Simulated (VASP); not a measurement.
## Dy3GaS2: single point with PBE

The system is Dy3GaS2.

```xyz
6
Lattice="6.9807 0.0000 0.0000 -3.4904 6.0455 0.0000 0.0000 0.0000 3.6185" Properties=species:S:1:pos:R:3 pbc="T T T"
Dy    3.4904    0.0000    1.8093
Dy   -1.7452    3.0227    1.8093
Dy    1.7452    3.0227    1.8093
Ga    0.0000    0.0000    0.0000
S     3.4904    2.0152    0.0000
S     0.0000    4.0303    0.0000
```

The cell was built from a structure type or drawn by symmetry, and may not be a known phase.

```yaml
Program: VASP 6.6.1
Task: single point
Functional: PBE
Potentials_or_basis: VASP PAW PBE potentials, release 64 (Dy_3, Ga_d, S), 4f in core
Cutoff: 500 eV
k_mesh: 3 × 3 × 4
Occupations: gaussian, width 0.2 eV
Spin: no spin polarisation
```

```json
{
  "Pressure": "0.8 GPa",
  "Band gap on the k mesh": "zero (bands 26 and 27 overlap by 1.14 eV)"
}
```

Stress tensor (GPa, compression positive):
```
1.03 0.00 0.00
0.00 1.03 0.00
0.00 0.00 0.19
```

Levels at points of the mesh, in eV from the Fermi level:
```tsv
k point	band 24	band 25	band 26	band 27	band 28	band 29	band 30	band 31
(0.00, 0.00, 0.00)	-1.86	-0.54	-0.54	-0.05	-0.05	0.94	1.62	1.62
(0.00, 0.00, 0.50)	-2.05	-0.63	-0.63	-0.44	-0.44	2.25	3.10	3.10
```

Wall time 51 s on 1 thread of Intel(R) Xeon(R) Platinum 8488C (Sapphire Rapids), with other jobs on the host, peak memory 0.28 GiB.

Caveat: the k points lie up to 0.43 Å⁻¹ apart, too coarse for converged energies and pressures of a metal; spin-orbit coupling is left out, which moves the levels of the heavy elements; the 4f electrons are frozen in the core, so they carry no moment and show no levels; the run has no spin polarisation. With open d or f shells a metallic result of PBE can be an artefact of self-interaction; +U or a hybrid may open a gap.
